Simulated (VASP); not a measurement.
The system is MnO2.

```
CELL_PARAMETERS angstrom
2.85658 0.00000 0.00000
-1.42829 2.47387 0.00000
0.00000 0.00000 4.60137
ATOMIC_POSITIONS crystal
Mn 0.00000 0.00000 0.50000
O 0.66667 0.33333 0.29371
O 0.33333 0.66667 0.70629
```

Program: VASP 6.6.1. Alike in all runs: task single point; level LDA; potentials or basis VASP PAW LDA potentials, release 64 (Mn_pv, O); spin collinear, ferromagnetic start; cell as given; k mesh 11 × 11 × 6; cutoff (eV) 520; smearing fermi-dirac 0.03 eV.

**Question.** Order these runs on this cell by their pressure, lowest first.
A. fixed moment (μB) 2.7
B. fixed moment (μB) 3.45
C. fixed moment (μB) 3.9

**Answer.** A (-9.8 GPa), B (-1.7 GPa), C (5.3 GPa).

Caveats: the total moment is fixed, so each spin has its own Fermi level and the state may be an excited one; a cell with one magnetic atom can't hold antiferromagnetic order, which such compounds often take; the stress differs along the axes, from -2 to 9 GPa (at least some runs); the cell stands under tension (at least some runs).

Timing: 3 timed runs behind this (LDA single point; inputs of 3 atoms) took 60 to 67 s of wall time each, on one MPI rank of Intel Xeon Platinum 8488C (Sapphire Rapids). Launch command: `mpirun -np 1 vasp_std > vasp.out`. The hosts were shared with other jobs.
